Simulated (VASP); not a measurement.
Wanted: the native input for a VASP 6.6.1 run.

```yaml
Task: single point
Functional: PBE
Potentials_or_basis: VASP PAW PBE potentials, release 64 (Al, N)
Cutoff: 520 eV
k_mesh: 12 × 12 × 6
Occupations: gaussian, width 0.05 eV
Spin: no spin polarisation
Dipole_correction: no
Further_INCAR_settings: ALGO = Normal; EDIFF = 1e-06; NBANDS = 16
```

The structure of AlN lies in POSCAR:

```
AlN
1.0
    3.1302395629      0.0000000000      0.0000000000
   -1.5651197815      2.7108669814      0.0000000000
    0.0000000000      0.0000000000      5.0179796548
Al N
2 2
Direct
    0.3333333333      0.6666666667      0.0017287175
    0.6666666667      0.3333333333      0.5017287175
    0.4402281939      0.7449191356      0.3832712825
    0.6666666667      0.3333333333      0.8832712825
```

This cell differs from its parent crystal: atom 3 (N) moved +0.300 Å along Cartesian [1 1 0].

The input as run:

INCAR

```
PREC = Accurate
ENCUT = 520
EDIFF = 1E-6
ISMEAR = 0
SIGMA = 0.05
LREAL = F
LASPH = T
NELM = 80
ALGO = Normal
ISIF = 2
LWAVE = F
LCHARG = F
GGA = PE
NBANDS = 16
```

KPOINTS

```
Automatic mesh
0
Gamma
  12 12 6
```

Potentials or basis: VASP PAW PBE potentials, release 64 (Al, N).

Launch:

```console
$ cat potpaw_PBE.64/Al/POTCAR potpaw_PBE.64/N/POTCAR > POTCAR
$ mpirun -np 1 vasp_std > vasp.out
```

It gave:

The pressure is 4.3 GPa, the largest force is 4.013 eV/Å and the band gap on the k mesh is 3.61 eV.

Caveat: the cell differs from its parent crystal (atom 3 (N) moved +0.300 Å along Cartesian [1 1 0]); the stress differs along the axes, from -3 to 15 GPa; forces of over 1 eV/Å act on the atoms, so gaps and moduli don't describe the material at rest.

Run time: 4.2 min on 1 thread of Oxide Virtual Turin-like Processor, on a shared host, peak memory 0.32 GiB.
